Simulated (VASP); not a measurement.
# Re (P6_3/mmc) in VASP: notebook

The runs below take Re through elastic constants, vibrations by perturbation theory, with LDA.

All numbers are computed with VASP 6.6.1; they aren't measurements. Logs are shortened: lines on timing, memory, paths and dates and some standing lists are left out, and cuts for length are marked.

## 1. The cell of the first run

Symmetry: P6_3/mmc, No. 194, hexagonal system. Conventional cell: a = 2.761 Å, b = 2.761 Å, c = 4.458 Å, α = 90.00°, β = 90.00°, γ = 120.00°. Re (site symmetry -6m2) has 12 Re at 2.74 to 2.76 Å within 3.6 Å.

## 2. Elastic constants, LDA

Contents of INCAR:

```
PREC = Accurate ; ENCUT = 600
EDIFF = 1E-8 ; ISMEAR = -1
SIGMA = 0.05 ; LREAL = F
LASPH = T ; NELM = 60
ALGO = Normal ; ISIF = 3
LWAVE = F ; LCHARG = F
IBRION = 6 ; NFREE = 2
POTIM = 0.015 ; NSW = 1
```

Contents of KPOINTS:

```
regular mesh
0
Gamma
  8 8 5
```

Contents of POSCAR:

```
Re
1.0
    2.7608000000      0.0000000000      0.0000000000
   -1.3804000000      2.3909229348      0.0000000000
    0.0000000000      0.0000000000      4.4582000000
Re
2
Direct
    0.6666666667      0.3333333333      0.7500000000
    0.3333333333      0.6666666667      0.2500000000
```

Potentials or basis: VASP PAW LDA potentials, release 64 (Re).

Run with:

```
$ cat potpaw_LDA.64/Re/POTCAR > POTCAR
$ mpirun -np 1 vasp_std > vasp.out
```

OUTCAR:

```text
PREC = Accurate
   ENCUT = 600
   EDIFF = 1E-8
   ISMEAR = -1
   LREAL = F
   LASPH = T
   NELM = 60
   ISIF = 3
   IBRION = 6
   NFREE = 2
   POTIM = 0.015
   NSW = 1

 ion  position               nearest neighbor table
   1  0.667  0.333  0.750-   2 2.74   2 2.74   2 2.74   2 2.74   2 2.74   2 2.74
   2  0.333  0.667  0.250-   1 2.74   1 2.74   1 2.74   1 2.74   1 2.74   1 2.74

  LATTYP: Found a hexagonal cell.
 ALAT       =     2.7608000000
 C/A-ratio  =     1.6148217908

  Lattice vectors:

 A1 = (   2.7608000000,   0.0000000000,   0.0000000000)
 A2 = (  -1.3804000000,   2.3909229348,   0.0000000000)
 A3 = (   0.0000000000,   0.0000000000,   4.4582000000)

Analysis of symmetry for initial positions (statically):
=====================================================================
 Subroutine PRICEL returns:
 Original cell was already a primitive cell.

 Routine SETGRP: Setting up the symmetry group for a
 hexagonal supercell.

 Subroutine GETGRP returns: Found 24 space group operations
 (whereof 12 operations were pure point group operations)
 out of a pool of 24 trial point group operations.

The static configuration has the point symmetry D_3d.
 The point group associated with its full space group is D_6h.

Analysis of symmetry for dynamics (positions and initial velocities):
=====================================================================
 Subroutine PRICEL returns:
 Original cell was already a primitive cell.

 Routine SETGRP: Setting up the symmetry group for a
 hexagonal supercell.

 Subroutine GETGRP returns: Found 24 space group operations
 (whereof 12 operations were pure point group operations)
 out of a pool of 24 trial point group operations.

The dynamic configuration has the point symmetry D_3d.
 The point group associated with its full space group is D_6h.

 Subroutine INISYM returns: Found 24 space group operations
 (whereof 12 operations are pure point group operations),
 and found     1 'primitive' translations

----------------------------------------------------------------------------------------

                                     Primitive cell

  volume of cell :      29.4280

  direct lattice vectors                    reciprocal lattice vectors
     2.760800000  0.000000000  0.000000000     0.362213851  0.209124264  0.000000000
    -1.380400000  2.390922935  0.000000000     0.000000000  0.418248529  0.000000000
     0.000000000  0.000000000  4.458200000     0.000000000  0.000000000  0.224305774

  length of vectors
     2.760800000  2.760800000  4.458200000     0.418248529  0.418248529  0.224305774

  position of ions in fractional coordinates (direct lattice)
     0.666666667  0.333333333  0.750000000
     0.333333333  0.666666667  0.250000000

  ion indices of the primitive-cell ions
   primitive index   ion index
                 1           1
                 2           2

----------------------------------------------------------------------------------------

 KPOINTS: regular mesh

Automatic generation of k-mesh.
 Grid dimensions read from file:
 generate k-points for:    8    8    5

[... 118 lines left out ...]
  --------------------------------------------------------------------------------------
  -------------------------------------------------------------------------------------
  Total       -1.6087888     -1.6087888     -1.6274297      0.0000000      0.0000000      0.0000000
  in kB      -87.5889956    -87.5889956    -88.6038804      0.0000000      0.0000000      0.0000000
  external PRESSURE =     -87.9272905 kB  Pullay stress =       0.0000000 kB
[... 89 lines left out ...]
  FREE ENERGIE OF THE ION-ELECTRON SYSTEM (eV)
  ---------------------------------------------------
  free  energy   TOTEN  =       -27.5329898680 eV

  energy  without entropy=      -27.5224132448  energy(sigma->0) =      -27.52770156

[... ionic steps 4 to 14 ...]

--------------------------------------- Ionic step       15  -------------------------------------------

 number of electron      14.0000000 magnetization

------------------------ aborting loop because EDIFF is reached ----------------------------------------
[... 67 lines left out ...]
--------------------------------------- Ionic step       17  -------------------------------------------

 number of electron      14.0000000 magnetization

 Free energy of the ion-electron system (eV)
  ---------------------------------------------------
  ext. energy  EPLUGINS =         0.00000000
  ---------------------------------------------------
  free energy    TOTEN  =       -27.52337702 eV

  energy without entropy =      -27.51290532  energy(sigma->0) =      -27.51814117

 E-fermi :   7.8327     XC(G=0): -13.8417

 val. band max:        7.7769605128   @ k =   0.1250   0.1250   0.0000
 cond. band min:       7.8491797161   @ k =   0.3750   0.2500   0.4000
 fundamental gap:      0.0722192033
 Fermi energy:         7.8327483704

 k-point     1 :       0.0000    0.0000    0.0000
  band No.  band energies     occupation
      1      -1.9471      2.00000
      2       1.2354      2.00000
      3       6.2368      2.00000
      4       6.2368      2.00000
      5       6.2465      2.00000
      6       7.0705      2.00000
      7       7.0705      2.00000
      8       8.0160      0.04989
      9       8.0160      0.04989
     10       8.5968      0.00000
     11      11.1992      0.00000
[... 309 lines left out ...]
 k-point    24 :       0.3750   -0.0000    0.4000
  band No.  band energies     occupation
      1       1.4962      2.00000
      2       2.1316      2.00000
      3       3.6681      2.00000
      4       4.2346      2.00000
      5       7.1671      2.00000
      6       7.4797      1.99829
      7       8.0073      0.05919
      8       8.9624      0.00000
      9      11.0703      0.00000
     10      11.0838      0.00000
     11      11.4945      0.00000

 [... further k-points ...]
[... 5 lines left out ...]
  --------------------------------------------------------------------------------------
  -------------------------------------------------------------------------------------
  Total       -1.6054832     -1.6054832     -1.6114432      0.0000000      0.0000000     -0.0000000
  in kB      -87.4090256    -87.4090256    -87.7335129      0.0000000      0.0000000     -0.0000000
  external PRESSURE =     -87.5171881 kB  Pullay stress =       0.0000000 kB
[... 17 lines left out ...]
  FREE ENERGIE OF THE ION-ELECTRON SYSTEM (eV)
  ---------------------------------------------------
  free  energy   TOTEN  =       -27.5233770194 eV

  energy  without entropy=      -27.5129053182  energy(sigma->0) =      -27.51814117

 INTERNAL STRAIN TENSORS FROM STRAINED CELLS
 ============================================

 INTERNAL STRAIN TENSOR FOR ION    1 for displacements in x,y,z  (eV/Angst):
          X           Y           Z          XY          YZ          ZX
  --------------------------------------------------------------------------------
  x     0.00000    -0.00000     0.00000     1.47683    -0.00000     0.00000
  y     1.56101    -1.55304    -0.00000     0.00001     0.00004     0.00021
  z     0.00000     0.00000     0.00000    -0.00000    -0.07535    -0.00000

 INTERNAL STRAIN TENSORS FROM DISPLACED ATOMS
 ============================================

 INTERNAL STRAIN TENSOR FOR ION    1 for displacements in x,y,z  (eV/Angst):
          X           Y           Z          XY          YZ          ZX
  --------------------------------------------------------------------------------
  x     0.00000     0.00000     0.00000     1.56268     0.00000     0.00000
  y     1.56268    -1.56268    -0.00000     0.00000     0.00000     0.00000
  z     0.00000    -0.00000     0.00000     0.00000     0.00000     0.00000

 INTERNAL STRAIN TENSOR FOR ION    2 for displacements in x,y,z  (eV/Angst):
          X           Y           Z          XY          YZ          ZX
  --------------------------------------------------------------------------------
  x    -0.00000     0.00000     0.00000    -1.56268     0.00000     0.00000
  y    -1.56268     1.56268     0.00000     0.00000     0.00000     0.00000
  z    -0.00000     0.00000    -0.00000     0.00000     0.00000     0.00000

 Eigenvectors and eigenvalues of the dynamical matrix
 ----------------------------------------------------

   1 f  =    3.684508 THz    23.150444 2PiTHz  122.901947 cm-1    15.237892 meV
             X         Y         Z           dx          dy          dz
      1.380400  0.796974  3.343650     0.000000    0.000000    0.707107
     -0.000000  1.593949  1.114550    -0.000000    0.000000   -0.707107
[... 11 lines left out ...]
   4 f  =    0.000000 THz     0.000000 2PiTHz    0.000001 cm-1     0.000000 meV
             X         Y         Z           dx          dy          dz
      1.380400  0.796974  3.343650    -0.706993    0.001760   -0.012585
     -0.000000  1.593949  1.114550    -0.706993    0.001760   -0.012585

   5 f/i=    0.000000 THz     0.000000 2PiTHz    0.000001 cm-1     0.000000 meV
             X         Y         Z           dx          dy          dz
      1.380400  0.796974  3.343650    -0.001565    0.682904    0.183411
     -0.000000  1.593949  1.114550    -0.001565    0.682904    0.183411

   6 f/i=    0.000000 THz     0.000000 2PiTHz    0.000002 cm-1     0.000000 meV
             X         Y         Z           dx          dy          dz
      1.380400  0.796974  3.343650    -0.012611   -0.183409    0.682790
     -0.000000  1.593949  1.114550    -0.012611   -0.183409    0.682790

--------------------------------------------------------------------------------------------------------

 ELASTIC MODULI CONTR FROM IONIC RELAXATION (kBar)
 Direction    XX          YY          ZZ          XY          YZ          ZX
 --------------------------------------------------------------------------------
 XX         -29.2494     29.2494      0.0000      0.0000      0.0000      0.0000
 YY          29.2494    -29.2494     -0.0000     -0.0000      0.0000      0.0000
 ZZ           0.0000     -0.0000     -0.0000     -0.0000      0.0000      0.0000
 XY           0.0000     -0.0000     -0.0000    -29.2494      0.0000      0.0000
 YZ           0.0000      0.0000      0.0000      0.0000      0.0000      0.0000
 ZX           0.0000      0.0000      0.0000      0.0000      0.0000      0.0000
 --------------------------------------------------------------------------------

 TOTAL ELASTIC MODULI (kBar)
 Direction    XX          YY          ZZ          XY          YZ          ZX
 --------------------------------------------------------------------------------
 XX        6883.9483   2523.1873   1991.1342      0.0000     -0.0000     -0.0000
 YY        2523.1873   6883.9483   1991.1342     -0.0000     -0.0000     -0.0000
 ZZ        1991.1342   1991.1342   7679.2456     -0.0000      0.0000      0.0000
 XY           0.0000     -0.0000     -0.0000   2180.3805      0.0000      0.0000
 YZ           0.0000     -0.0000      0.0000      0.0000   1792.3155      0.0000
 ZX           0.0000      0.0000      0.0000      0.0000      0.0000   1792.3155
 --------------------------------------------------------------------------------
```

Wall time 4.2 min (1 thread of Intel Xeon Platinum 8259CL at 2.50GHz (Skylake/Cascade Lake), shared host); peak memory 0.22 GiB.

Results:

| Property | Result |
| --- | --- |
| Voigt bulk modulus | 374 GPa |
| Highest phonon frequency at Γ | 123 cm⁻¹ |

Phonon frequencies in cm⁻¹ (negative: imaginary):
```tsv
q point	frequencies
(0.000, 0.000, 0.000)	0 0 0 115 115 123
```

Elastic tensor in Voigt notation (GPa, in the Cartesian axes of the cell as first typed):
```
680 244 190   0   0   0
244 680 190   0   0   0
190 190 759   0   0   0
  0   0   0 179   0   0
  0   0   0   0 179   0
  0   0   0   0   0 218
```

Clamped-ion elastic tensor (GPa):
```
683 241 190   0   0   0
241 683 190   0   0   0
190 190 759   0   0   0
  0   0   0 179   0   0
  0   0   0   0 179   0
  0   0   0   0   0 221
```

On the elastic constants: the cell is under a tension of 8.8 GPa (a pressure of −8.8 GPa), the mean of the first three numbers on the first "in kB" line of OUTCAR. By convention, VASP's IBRION = 6 tables give the curvature of the energy in logarithmic strain, while the moduli and stability follow from the slopes of stress against strain. In a stressed cell the two differ by the pressure in the nine constants of the upper-left block (C11, C12, …, C33). So 8.8 GPa was taken from those nine, and the others, such as C44, are unchanged. That makes C11 680 GPa in place of 688, and the Voigt bulk modulus 374 GPa in place of 383. The table in the OUTCAR excerpt is as VASP printed it.

Caveat: the cell is under stress, which shifts elastic constants; spin-orbit coupling is left out, which moves the levels of the heavy elements.

## 3. Vibrations by perturbation theory, LDA

Contents of INCAR:

```
  PREC = Accurate
  ENCUT = 520
  EDIFF = 1E-8
  ISMEAR = -1
  SIGMA = 0.05
  LREAL = F
  LASPH = T
  NELM = 100
  ALGO = Normal
  ISIF = 2
  LWAVE = F
  LCHARG = F
  GGA = CA
  NBANDS = 14
  IBRION = 8
  NSW = 1
```

KPOINTS is that of step 2.

POSCAR is that of step 2.

Potentials or basis: VASP PAW LDA potentials, release 64 (Re).

Run with:

```
$ cat potpaw_LDA.64/Re/POTCAR > POTCAR
$ mpirun -np 1 vasp_std > vasp.out
```

OUTCAR:

```text
PREC = Accurate
   ENCUT = 520
   EDIFF = 1E-8
   ISMEAR = -1
   LREAL = F
   LASPH = T
   NELM = 100
   ISIF = 2
   GGA = CA
   IBRION = 8
   NSW = 1

 ion  position               nearest neighbor table
   1  0.667  0.333  0.750-   2 2.74   2 2.74   2 2.74   2 2.74   2 2.74   2 2.74
   2  0.333  0.667  0.250-   1 2.74   1 2.74   1 2.74   1 2.74   1 2.74   1 2.74

  LATTYP: Found a hexagonal cell.
 ALAT       =     2.7608000000
 C/A-ratio  =     1.6148217908

[... 670 lines left out ...]
  1Z    -0.000000    0.000000   -5.181525    0.000000    0.000000    5.181525
  2X     4.534742    0.000000    0.000000   -4.534742    0.000000    0.000000
  2Y     0.000000    4.534742    0.000000    0.000000   -4.534742    0.000000
  2Z     0.000000    0.000000    5.181525   -0.000000    0.000000   -5.181525

 Eigenvectors and eigenvalues of the dynamical matrix
 ----------------------------------------------------

   1 f  =    3.688048 THz    23.172686 2PiTHz  123.020025 cm-1    15.252532 meV
             X         Y         Z           dx          dy          dz
      1.380400  0.796974  3.343650    -0.000000    0.000000   -0.707107
     -0.000000  1.593949  1.114550     0.000000    0.000000    0.707107
[... 16 lines left out ...]
   5 f  =    0.000000 THz     0.000000 2PiTHz    0.000000 cm-1     0.000000 meV
             X         Y         Z           dx          dy          dz
      1.380400  0.796974  3.343650     0.000000    0.000000    0.707107
     -0.000000  1.593949  1.114550    -0.000000    0.000000    0.707107

   6 f/i=    0.000000 THz     0.000000 2PiTHz    0.000001 cm-1     0.000000 meV
             X         Y         Z           dx          dy          dz
      1.380400  0.796974  3.343650    -0.707107   -0.000000   -0.000000
     -0.000000  1.593949  1.114550    -0.707107   -0.000000    0.000000

--------------------------------------------------------------------------------------------------------

 ELASTIC MODULI CONTR FROM IONIC RELAXATION (kBar)
 Direction    XX          YY          ZZ          XY          YZ          ZX
 --------------------------------------------------------------------------------
 XX         -31.7468     31.7468      0.0000      0.0000     -0.0000      0.0000
 YY          31.7468    -31.7468     -0.0000     -0.0000      0.0000      0.0000
 ZZ           0.0000     -0.0000     -0.0000      0.0000      0.0000      0.0000
 XY           0.0000     -0.0000      0.0000    -31.7468     -0.0000      0.0000
 YZ          -0.0000      0.0000      0.0000     -0.0000     -0.0000      0.0000
 ZX           0.0000      0.0000      0.0000      0.0000      0.0000      0.0000
 --------------------------------------------------------------------------------
```

Wall time 2.2 min (1 thread of Intel Xeon 8259CL, shared host); peak memory 0.21 GiB.

Results:

```
Highest phonon frequency at Γ : 123 cm⁻¹
```

Phonon frequencies in cm⁻¹ (negative: imaginary):
```csv
q point,frequencies
"(0.000, 0.000, 0.000)",0 0 0 115 115 123
```

Caveat: the cell stands under pressure or tension, which shifts response properties; spin-orbit coupling is left out, which moves the levels of the heavy elements.
